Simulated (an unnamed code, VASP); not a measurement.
**One calculation of Si, two programs**

INCAR

```
  ALGO = Normal
  EDIFF = 1E-6
  ENCUT = 520
  GGA = PS
  ISIF = 2
  ISMEAR = 0
  LASPH = True
  LCHARG = False
  LREAL = False
  LWAVE = False
  NBANDS = 16
  NELM = 100
  PREC = Accurate
  SIGMA = 0.03
```

KPOINTS

```
k-points
0
Gamma
  12 12 12
```

The input POSCAR:

```
Si
1.0
   -3.3068932935      3.3068932935      1.9881042481
    3.3068932935     -3.3068932935      1.9881042481
    3.3068932935      3.3068932935     -1.9881042481
Si
4
Direct
    0.1787304307      0.1787304307      0.3574608614
    0.8212695693      0.8212695693      0.6425391386
    0.1787304307      0.8212695693      0.0000000000
    0.8212695693      0.1787304307      0.0000000000
```

Input for the unnamed code:

```yaml
crystal:
  lattice:
    - [-3.3068932935, 3.3068932935, 1.9881042481]
    - [3.3068932935, -3.3068932935, 1.9881042481]
    - [3.3068932935, 3.3068932935, -1.9881042481]
  atoms:
    - { symbol: Si, position: [0.1787304307, 0.1787304307, 0.3574608614] }
    - { symbol: Si, position: [0.8212695693, 0.8212695693, 0.6425391386] }
    - { symbol: Si, position: [0.1787304307, 0.8212695693, 0.0] }
    - { symbol: Si, position: [0.8212695693, 0.1787304307, 0.0] }
basis:
  ecutwfc: 420
kpoints:
  mp_grid: { grid: [12, 12, 12] }
hamiltonian:
  xc: pbesol
  pseudopotentials: { kind: paw, paw: { folder: soft_1 } }
scf:
  occupations: { method: gaussian, width: 0.03 }
output:
  forces: true
  stress: true
  eigenvalues: true
```

Alike in both runs: task single point; functional PBEsol; k mesh 12 × 12 × 12; occupations gaussian, width 0.03 eV; no spin polarisation.

|  | VASP | unnamed code |
| --- | --- | --- |
| version | VASP 6.6.1 | unnamed code |
| potentials or method | VASP PAW PBE potentials, release 64 (Si) | scalar-relativistic, plane waves, PAW |
| plane-wave cutoff (eV) | 520 | 420 |
| valence electrons in the cell | 16 | 16 |

|  | VASP | unnamed code | unnamed code less VASP |
| --- | --- | --- | --- |
| gap on the k mesh at the Fermi level (eV) | none | none | - |
| pressure (GPa) | -2.0 | -2.1 | -0.10 |
| traceless stress, the component that is largest in VASP (GPa) | -4.45 | -4.43 | +0.022 |
| rms of the force components (eV/Å) | 0.227 | 0.223 | -0.0033 |

VASP's potentials were made for PBE, not for PBEsol, and the unnamed code warns of the same on its side. Atom by atom the forces differ by 0.003 eV/Å (rms over components). A gap of «none» marks a metal or a gap that the smearing closes.

How long it took:

|  | unnamed code | VASP |
| --- | --- | --- |
| wall time | 14 s | not given |
| run on | 1 thread | 1 core |
| processor | Intel Xeon Platinum 8375C (Ice Lake) | Intel Xeon 8259CL |
| launch command | `dft run input.yaml --threads 1 --pin off --max-ram 2048MiB --backend cpu --events-out ev --progress --plain --runs-dir out` | `mpirun -np 1 vasp_std > vasp.out` |

Each run was timed once on a shared host, so it is rough. A run may also have computed things that aren't shown. The unnamed code was a development build.
